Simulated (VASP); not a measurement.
# CoGe3 (Pm-3m) in VASP: a series of runs, part 2 of 2

VASP 6.6.1.

### Step 3. Relaxation of cell and atoms, PBEsol

This run uses another cell than the first one, of 15.19 Å³/atom.

The input, INCAR:

```
SYSTEM = CoGe3
  PREC = Accurate
  ENCUT = 600
  EDIFF = 1E-7
  ISMEAR = 0
  SIGMA = 0.1
  LREAL = .False.
  LASPH = .True.
  NELM = 60
  ALGO = Normal
  ISIF = 3
  LWAVE = .False.
  LCHARG = .False.
  GGA = PS
  IBRION = 2
  NSW = 100
  EDIFFG = -0.01
```

The input, KPOINTS:

```
regular mesh
0
Gamma
  10 10 10
  0 0 0
```

The input, POSCAR:

```
CoGe3
1.0
    3.9309067800      0.0000000000      0.0000000000
    0.0000000000      3.9309067800      0.0000000000
    0.0000000000      0.0000000000      3.9309067800
Ge Co
3 1
Direct
    0.0000000000      0.5000000000      0.5000000000
    0.5000000000      0.0000000000      0.5000000000
    0.5000000000      0.5000000000      0.0000000000
    0.0000000000      0.0000000000      0.0000000000
```

Potentials or basis: VASP PAW PBE potentials, release 64 (Ge_d, Co).

Launch:

```
$ cat potpaw_PBE.64/Ge_d/POTCAR potpaw_PBE.64/Co/POTCAR > POTCAR
$ mpirun -np 1 vasp_std > vasp.out
```

OUTCAR:

```text
SYSTEM = CoGe3
   PREC = Accurate
   ENCUT = 600
   EDIFF = 1E-7
   ISMEAR = 0
   LREAL = .False.
   LASPH = .True.
   NELM = 60
   ISIF = 3
   GGA = PS
   IBRION = 2
   NSW = 100
   EDIFFG = -0.01

 ion  position               nearest neighbor table
   1  0.000  0.500  0.500-   2 2.78   3 2.78   4 2.78   3 2.78   4 2.78   2 2.78   4 2.78   4 2.78
                             2 2.78   3 2.78   3 2.78   2 2.78
   2  0.500  0.000  0.500-   1 2.78   3 2.78   4 2.78   3 2.78   4 2.78   1 2.78   3 2.78   3 2.78
                             1 2.78   4 2.78   4 2.78   1 2.78
   3  0.500  0.500  0.000-   1 2.78   2 2.78   4 2.78   1 2.78   2 2.78   2 2.78   4 2.78   2 2.78
                             1 2.78   4 2.78   1 2.78   4 2.78
   4  0.000  0.000  0.000-   1 2.78   2 2.78   3 2.78   1 2.78   2 2.78   1 2.78   3 2.78   1 2.78
                             2 2.78   3 2.78   2 2.78   3 2.78

  LATTYP: Found a simple cubic cell.
 ALAT       =     3.9309067800

  Lattice vectors:

 A1 = (   3.9309067800,   0.0000000000,   0.0000000000)
 A2 = (   0.0000000000,   3.9309067800,   0.0000000000)
 A3 = (   0.0000000000,   0.0000000000,   3.9309067800)

Analysis of symmetry for initial positions (statically):
=====================================================================
 Subroutine PRICEL returns:
 Original cell was already a primitive cell.

 Routine SETGRP: Setting up the symmetry group for a
 simple cubic supercell.

 Subroutine GETGRP returns: Found 48 space group operations
 (whereof 48 operations were pure point group operations)
 out of a pool of 48 trial point group operations.

The static configuration has the point symmetry O_h .

Analysis of symmetry for dynamics (positions and initial velocities):
=====================================================================
 Subroutine PRICEL returns:
 Original cell was already a primitive cell.

 Routine SETGRP: Setting up the symmetry group for a
 simple cubic supercell.

 Subroutine GETGRP returns: Found 48 space group operations
 (whereof 48 operations were pure point group operations)
 out of a pool of 48 trial point group operations.

The dynamic configuration has the point symmetry O_h .

 Subroutine INISYM returns: Found 48 space group operations
 (whereof 48 operations are pure point group operations),
 and found     1 'primitive' translations

----------------------------------------------------------------------------------------

                                     Primitive cell

  volume of cell :      60.7405

  direct lattice vectors                    reciprocal lattice vectors
     3.930906780  0.000000000  0.000000000     0.254394229  0.000000000  0.000000000
     0.000000000  3.930906780  0.000000000     0.000000000  0.254394229  0.000000000
     0.000000000  0.000000000  3.930906780     0.000000000  0.000000000  0.254394229

  length of vectors
     3.930906780  3.930906780  3.930906780     0.254394229  0.254394229  0.254394229

  position of ions in fractional coordinates (direct lattice)
     0.000000000  0.500000000  0.500000000
     0.500000000  0.000000000  0.500000000
     0.500000000  0.500000000  0.000000000
     0.000000000  0.000000000  0.000000000

  ion indices of the primitive-cell ions
   primitive index   ion index
                 1           1
                 2           2
                 3           3
                 4           4
[... 33 lines left out ...]
  0.400000  0.000000  0.000000      6.000000
  0.500000  0.000000  0.000000      3.000000
[... 16 lines left out ...]
  0.200000  0.100000  0.100000     24.000000
  0.300000  0.100000  0.100000     24.000000
 [... further k-points ...]
   k-points           NKPTS =     56   k-points in BZ     NKDIM =     56   number of bands    NBANDS=     30
   number of dos      NEDOS =    301   number of ions     NIONS =      4
   total plane-waves  NPLWV =  32768
   dimension x,y,z NGX =    32 NGY =   32 NGZ =   32
   dimension x,y,z NGXF=    64 NGYF=   64 NGZF=   64
   ions per type =               3   1
   NGX,Y,Z   is equivalent  to a cutoff of  13.53, 13.53, 13.53 a.u.
   NGXF,Y,Z  is equivalent  to a cutoff of  27.07, 27.07, 27.07 a.u.
 SYSTEM =  CoGe3
   PREC   = accura    normal or accurate (medium, high low for compatibility)
   ISTART =      0    job   : 0-new  1-cont  2-samecut
   ICHARG =      2    charge: 1-file 2-atom 10-const
   ISPIN  =      1    spin polarized calculation?
   LNONCOLLINEAR =      F non collinear calculations
   LSORBIT =      F    spin-orbit coupling
   LASPH  =      T    aspherical Exc in radial PAW
   ENCUT  =  600.0 eV  44.10 Ry    6.64 a.u.   7.85  7.85  7.85*2*pi/ulx,y,z
   NELM   =     60;   NELMIN=  2; NELMDL= -5     # of ELM steps
   EDIFF  = 0.1E-06   stopping-criterion for ELM
   LREAL  =      F    real-space projection
   EDIFFG = -.1E-01   stopping-criterion for IOM
   NSW    =    100    number of steps for IOM
   IBRION =      2    ionic relax: 0-MD 1-quasi-New 2-CG
   NFREE  =      1    steps in history (QN), initial steepest desc. (CG)
   ISIF   =      3    stress and relaxation
   ISYM   =      2    0-nonsym 1-usesym 2-fastsym
   POTIM  = 0.5000    time-step for ionic-motion
   TEBEG  =    0.0;   TEEND  =   0.0 temperature during run
   PSTRESS=    0.0 pullay stress
   NELECT =      51.0000    total number of electrons
   NUPDOWN=      -1.0000    fix difference up-down
   EMIN   =  10.00;   EMAX   =-10.00  energy-range for DOS
   EFERMI =   0.00;   METHOD = LEGACY
   ISMEAR =     0;   SIGMA  =   0.10  broadening in eV -4-tet -1-fermi 0-gaus
   EFERMI_NEDOS =   21; number of points for ismear=-14 and -15
   IALGO  =     38    algorithm
   IMIX   =      4    mixing-type and parameters
     AMIX     =   0.40;   BMIX     =  1.00
     AMIX_MAG =   1.60;   BMIX_MAG =  1.00
  volume/ion in A,a.u.               =      15.19       102.47
  Fermi-wavevector in a.u.,A,eV,Ry     =   1.544444  2.918576 32.454073  2.385307
  Thomas-Fermi vector in A             =   2.649964
   LORBIT       =      0    0 simple, 1 ext, 2 COOP (PROOUT), +10 PAW based schemes
   GGA     = PS    functional components
   LHFCALC =     F    Hartree Fock is set to
   AEXX    =    0.0000 exact exchange contribution
   IVDW    =     0    specifies the selected vdW correction
   LEPSILON=     F    determine dielectric tensor
   LRPA    =     F    only Hartree local field effects (RPA)
 conjugate gradient relaxation of ions
 non-spin polarized calculation
 Gauss-broadening in eV      SIGMA  =   0.10
  energy-cutoff  :      600.00
  volume of cell :       60.74
 maximum number of plane-waves:      2048
 NGX is ok and might be reduce to    32
   NGX = 15   NGY = 15   NGZ = 15

--------------------------------------- Ionic step        1  -------------------------------------------

 number of electron      51.0000031 magnetization

 Free energy of the ion-electron system (eV)
  ---------------------------------------------------
  ext. energy  EPLUGINS =         0.00000000
  ---------------------------------------------------
  free energy    TOTEN  =       -21.09487256 eV

  energy without entropy =      -21.08039772  energy(sigma->0) =      -21.08763514

------------------------ aborting loop because EDIFF is reached ----------------------------------------

  FORCE on cell =-STRESS in cart. coord.  units (eV):
  Direction    XX          YY          ZZ          XY          YZ          ZX
  --------------------------------------------------------------------------------------
  -------------------------------------------------------------------------------------
  Total       -0.1184464     -0.1184464     -0.1184464     -0.0000000     -0.0000000      0.0000000
  in kB       -3.1243106     -3.1243106     -3.1243106     -0.0000000     -0.0000000      0.0000000
  external PRESSURE =      -3.1243106 kB  Pullay stress =       0.0000000 kB
[... 63 lines left out ...]
--------------------------------------- Ionic step        3  -------------------------------------------

 number of electron      51.0000037 magnetization

 Free energy of the ion-electron system (eV)
  ---------------------------------------------------
  ext. energy  EPLUGINS =         0.00000000
  ---------------------------------------------------
  free energy    TOTEN  =       -21.09503998 eV

  energy without entropy =      -21.08060633  energy(sigma->0) =      -21.08782316

 E-fermi :   8.5065     XC(G=0): -12.3699

 val. band max:        8.4854386220   @ k =   0.5000   0.2000   0.1000
 cond. band min:       8.5066553146   @ k =   0.2000   0.0000   0.0000
 fundamental gap:      0.0212166926
 Fermi energy:         8.5064853201

 k-point     1 :       0.0000    0.0000    0.0000
  band No.  band energies     occupation
      1     -16.3535      2.00000
      2     -16.3511      2.00000
      3     -16.3511      2.00000
      4     -16.3511      2.00000
      5     -16.2258      2.00000
      6     -16.2258      2.00000
[... 781 lines left out ...]
     29      12.1128      0.00000
     30      12.1701      0.00000

 [... further k-points ...]
[... 5 lines left out ...]
  --------------------------------------------------------------------------------------
  -------------------------------------------------------------------------------------
  Total       -0.0037620     -0.0037620     -0.0037620      0.0000000      0.0000000      0.0000000
  in kB       -0.0995173     -0.0995173     -0.0995173      0.0000000      0.0000000      0.0000000
  external PRESSURE =      -0.0995173 kB  Pullay stress =       0.0000000 kB
[... 19 lines left out ...]
  FREE ENERGIE OF THE ION-ELECTRON SYSTEM (eV)
  ---------------------------------------------------
  free  energy   TOTEN  =       -21.0950399837 eV

  energy  without entropy=      -21.0806063281  energy(sigma->0) =      -21.08782316

 reached required accuracy - stopping structural energy minimisation
```

OSZICAR:

```text
N       E                     dE             d eps       ncg     rms          rms(c)
DAV:   1     0.428339220317E+03    0.42834E+03   -0.26345E+04  3918   0.510E+03
DAV:   2     0.505188744847E+02   -0.37782E+03   -0.36847E+03  3360   0.842E+02
DAV:   3    -0.182658974053E+02   -0.68785E+02   -0.67219E+02  3636   0.227E+02
DAV:   4    -0.223258584374E+02   -0.40600E+01   -0.39599E+01  3992   0.609E+01
[... 26 lines left out ...]
DAV:   3    -0.210952371979E+02    0.71112E-02   -0.19964E-02  3802   0.133E+00    0.107E-01
DAV:   4    -0.210950590041E+02    0.17819E-03   -0.10077E-03  4348   0.334E-01    0.280E-02
DAV:   5    -0.210950432695E+02    0.15735E-04   -0.48332E-05  3960   0.113E-01    0.102E-02
DAV:   6    -0.210950400063E+02    0.32632E-05   -0.70309E-06  4354   0.406E-02    0.285E-03
DAV:   7    -0.210950399837E+02    0.22601E-07   -0.48462E-07  3220   0.106E-02
   3 F= -.21095040E+02 E0= -.21087823E+02  d E =-.167426E-03
```

CONTCAR:

```text
CoGe3
   1.00000000000000
     3.9271591862175930   -0.0000000000000000    0.0000000000000000
    -0.0000000000000000    3.9271591862175930   -0.0000000000000000
     0.0000000000000000   -0.0000000000000000    3.9271591862175930
  Ge              Co
     3     1
Direct
     0.0000000000000000    0.5000000000000000    0.5000000000000000
     0.5000000000000000    0.0000000000000000    0.5000000000000000
     0.5000000000000000    0.5000000000000000    0.0000000000000000
     0.0000000000000000    0.0000000000000000    0.0000000000000000

  0.00000000E+00  0.00000000E+00  0.00000000E+00
  0.00000000E+00  0.00000000E+00  0.00000000E+00
  0.00000000E+00  0.00000000E+00  0.00000000E+00
  0.00000000E+00  0.00000000E+00  0.00000000E+00
```

It took 4.4 min on 1 thread of AMD EPYC 7R13, shared host; peak memory 0.23 GiB.

Results:

- Free energy: -21.0950 eV
- Relaxed volume: 15.14 Å³/atom
- Relaxed cell: a = 3.927 Å, b = 3.927 Å, c = 3.927 Å, α = 90.00°, β = 90.00°, γ = 90.00°
- Space group after relaxing (to 0.1 Å): Pm-3m (No. 221)
- Energy gained by relaxing: 0.0 meV/atom
- Ionic steps: 3
- Pressure after relaxing: 0.0 GPa
- Band gap on the k mesh: zero (an odd number of electrons rules out a gap without spin polarisation)

The path:
```
step  energy change (eV)  largest force (eV/Å)  pressure (GPa)  volume (Å³)
   1              0.0000                0.0000           -0.31        60.74
   2             -0.0001                0.0000            0.15        60.48
   3             -0.0002                0.0000           -0.01        60.57
```

Final structure:
```cif
data_structure
_symmetry_space_group_name_H-M 'P 1'
_symmetry_Int_Tables_number 1
_cell_length_a 3.9272
_cell_length_b 3.9272
_cell_length_c 3.9272
_cell_angle_alpha 90.000
_cell_angle_beta 90.000
_cell_angle_gamma 90.000
_cell_volume 60.57
loop_
_atom_site_label
_atom_site_type_symbol
_atom_site_fract_x
_atom_site_fract_y
_atom_site_fract_z
_atom_site_occupancy
Ge1 Ge 0.00000 0.50000 0.50000 1
Ge2 Ge 0.50000 0.00000 0.50000 1
Ge3 Ge 0.50000 0.50000 0.00000 1
Co1 Co 0.00000 0.00000 0.00000 1
```

Levels at points of the mesh, in eV from the Fermi level:
```csv
k point,band 22,band 23,band 24,band 25,band 26,band 27,band 28,band 29
"(0.00, 0.00, 0.00)",-1.02,-1.02,-1.02,-0.13,-0.13,0.43,3.60,3.60
"(0.50, 0.00, 0.00)",-0.98,-0.91,-0.56,-0.56,0.41,0.41,0.59,0.93
"(0.50, 0.50, 0.00)",-1.06,-0.75,-0.74,-0.07,0.57,1.34,1.34,2.51
"(0.50, 0.50, 0.50)",-5.21,-0.80,-0.66,-0.66,-0.20,-0.20,-0.20,8.73
```

Caveat: the PAW data sets were made with another functional, which shifts forces and pressure a little; the run has no spin polarisation. Spin polarisation is off, so any magnetic state and its effect on volume and gap are missing.

The gap in the log of VASP goes by the Fermi energy; the results here count the filled bands.